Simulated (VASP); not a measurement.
**CoO: single point with PBE+U**

Crystal: CoO.

```
CELL_PARAMETERS angstrom
0.00000 2.15301 2.15301
2.15301 0.00000 2.15301
2.15301 2.15301 0.00000
ATOMIC_POSITIONS crystal
Co 0.00000 0.00000 0.00000
O 0.25000 0.25000 0.25000
```

```json
{
 "Program": "VASP 6.6.1",
 "Task": "single point",
 "Functional": "PBE",
 "Potentials or basis": "VASP PAW PBE potentials, release 64 (Co_sv, O)",
 "Cutoff": "700 eV",
 "k mesh": "14 × 14 × 14",
 "Occupations": "gaussian, width 0.02 eV",
 "Spin": "collinear spin, ferromagnetic start",
 "Starting moments": "[3.0, 0.0] μB",
 "Hubbard terms": "Co d U = 3.32 eV"
}
```

The pressure is 42.7 GPa, the net moment is 2.95 μB per cell and the site moments are Co +2.54; O +0.23 μB. The valence electrons inside the program's atomic spheres are Co 15.08; O 5.12.

Levels at points of the mesh, in eV from the Fermi level:
Spin up:
```csv
k point,band 11,band 12,band 13,band 14,band 15,band 16
"(0.00, 0.00, 0.00)",0.14,0.14,0.14,0.37,15.25,15.25
"(0.50, 0.00, 0.00)",-3.38,-0.89,-0.89,6.35,7.57,14.40
"(0.50, 0.50, 0.00)",-2.72,-2.72,-2.21,5.20,11.01,12.09
```
Spin down:
```csv
k point,band 7,band 8,band 9,band 10,band 11,band 12,band 13,band 14
"(0.00, 0.00, 0.00)",-5.19,-5.19,-1.76,-1.76,1.13,4.40,4.40,4.40
"(0.50, 0.00, 0.00)",-5.19,-5.19,-1.22,-1.22,1.62,3.30,3.30,6.93
"(0.50, 0.50, 0.00)",-4.79,-4.79,-1.31,-0.78,-0.11,2.56,2.56,7.62
```

Eigenvalues of the final occupation matrices:
```csv
site,spin,trace,eigenvalues
site 1 d,1,4.64,0.93 0.93 0.93 0.93 0.93
site 1 d,2,2.14,0.13 0.13 0.13 0.88 0.88
```

Wall time 90 s on 1 thread of Intel(R) Xeon(R) 6975P-C (Granite Rapids) (shared host), peak memory 0.24 GiB.

Caveat: the cell stands under pressure; a cell with one magnetic atom can't hold antiferromagnetic order, which such compounds often take. The state reached can hang on the start; a lower one may exist.
